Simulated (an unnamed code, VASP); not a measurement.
## Two plane-wave programs on BN

```
B N
1.0
     2.50011    0.00000    0.00000
    -1.25006    2.16516    0.00000
     0.00000    0.00000    6.87878
B N
2 2
Direct
  0.33333 0.66667 0.25000
  0.66667 0.33333 0.75000
  0.33333 0.66667 0.75000
  0.66667 0.33333 0.25000
```

Alike in both runs: functional r2SCAN; k mesh 12 × 12 × 4; occupations fermi-dirac, width 0.02 eV; no spin polarisation.

The unnamed code relaxed the structure, and its values are those at the end. VASP's run is a single point on that final structure, the one shown.

|  | VASP | unnamed code |
| --- | --- | --- |
| version | VASP 6.6.1 | unnamed code |
| potentials or method | VASP PAW PBE potentials, release 64 (B, N) | PAW plane waves |
| plane-wave cutoff (eV) | 660 | 500 |
| valence electrons in the cell | 16 | 16 |

```csv
,VASP,unnamed code,unnamed code less VASP
gap on the k mesh at the Fermi level (eV),4.93,4.89,-0.041
pressure (GPa),0.6,0.0,-0.66
```

VASP's potentials were made for PBE, not for r2SCAN. The unnamed code's warnings: stress scf threshold loose.

How long it took:

- unnamed code: 4.9 s of wall time on 2 threads of an Intel Xeon 6975P-C (Granite Rapids), started by `dft run input.yaml --threads 2 --pin off --max-ram 5120MiB --backend cpu --events-out ev --progress --plain --runs-dir out`.

Each run was timed once on a host shared with other jobs, which can slow it. The unnamed code's time covers its whole relaxation. The unnamed code was a development build. These times show the scale of the cost.
